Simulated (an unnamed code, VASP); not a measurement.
## Two plane-wave programs on WS2

Contents of INCAR:

```
SYSTEM = WS2
ALGO = Normal
EDIFF = 1E-7
EDIFFG = -0.005
ENCUT = 600
GGA = PE
IBRION = 2
ISIF = 3
ISMEAR = 0
LASPH = .TRUE.
LCHARG = .FALSE.
LREAL = .FALSE.
LWAVE = .FALSE.
NELM = 100
NSW = 70
PREC = Accurate
SIGMA = 0.02
```

File KPOINTS:

```
k-points
0
G
  12 12 4
  0 0 0
```

The input POSCAR:

```
WS2
1.0
    3.1537892984      0.0000000000      0.0000000000
   -1.5768946492      2.7312616506      0.0000000000
    0.0000000000      0.0000000000     12.1432922937
W S
2 4
Direct
    0.3333333333      0.6666666667      0.2500000000
    0.6666666667      0.3333333333      0.7500000000
    0.3333333333      0.6666666667      0.6203061927
    0.6666666667      0.3333333333      0.1203061927
    0.3333333333      0.6666666667      0.8796938073
    0.6666666667      0.3333333333      0.3796938073
```

Input for the unnamed code:

```yaml
crystal:
  lattice:
    - [3.1537892984, 0.0, 0.0]
    - [-1.5768946492, 2.7312616506, 0.0]
    - [0.0, 0.0, 12.1432922937]
  atoms:
    - { symbol: W, position: [0.3333333333, 0.6666666667, 0.25] }
    - { symbol: W, position: [0.6666666667, 0.3333333333, 0.75] }
    - { symbol: S, position: [0.3333333333, 0.6666666667, 0.6203061927] }
    - { symbol: S, position: [0.6666666667, 0.3333333333, 0.1203061927] }
    - { symbol: S, position: [0.3333333333, 0.6666666667, 0.8796938073] }
    - { symbol: S, position: [0.6666666667, 0.3333333333, 0.3796938073] }
basis:
  ecutwfc: 420
kpoints:
  mp_grid: { grid: [12, 12, 4] }
hamiltonian:
  xc: pbe
scf:
  occupations: { method: gaussian, width: 0.02 }
output:
  forces: true
  stress: true
  eigenvalues: true
  write_density: true
  write_potential: true
  elf: true
  volumetric_format: npy
relax:
  adjacent_minimum: "off"
  f_tol: 0.005
  max_steps: 50
  cell: { stress_tol: 0.05 }
```

Alike in both runs: task relaxation of cell and atoms; functional PBE; k mesh 12 × 12 × 4; occupations gaussian, width 0.02 eV; no spin polarisation.

|  | VASP | unnamed code |
| --- | --- | --- |
| version | VASP 6.6.1 | unnamed code |
| potentials or method | VASP PAW PBE potentials, release 64 (W_sv, S), cutoff 600 eV | scalar-relativistic, plane waves, PAW |
| valence electrons in the cell | 52 | 52 |

The unnamed code gave:

```
gap on the k mesh at the Fermi level, each at its own relaxed structure (eV) : 1.62
relaxed volume (Å³/atom)                                                     : 21.73
relaxed cell length with the largest relative difference (Å)                 : 14.814
```

Problem. What did VASP give for the same quantities?

Solution. gap on the k mesh at the Fermi level, each at its own relaxed structure (eV): 1.59; relaxed volume (Å³/atom): 21.12; relaxed cell length with the largest relative difference (Å): 14.402.

Neither program's run includes spin-orbit coupling. Noted on VASP's run: the volume moved by over 15 %.

How long it took:

|  | unnamed code | VASP |
| --- | --- | --- |
| wall time | 43 s | not given |
| run on | 4 threads | 1 core |
| processor | Arm Neoverse V2 | Intel Xeon Platinum 8375C (Ice Lake) |
| launch command | `dft run input.yaml --threads 4 --pin off --max-ram 10240MiB --backend cpu --events-out ev --progress --plain --runs-dir out` | `mpirun -np 1 vasp_std > vasp.out` |

Each time is that of a single run on a shared host, so it is rough. The unnamed code's time covers its whole relaxation, of 15 steps. The unnamed code was a development build. These times show the scale of the cost.
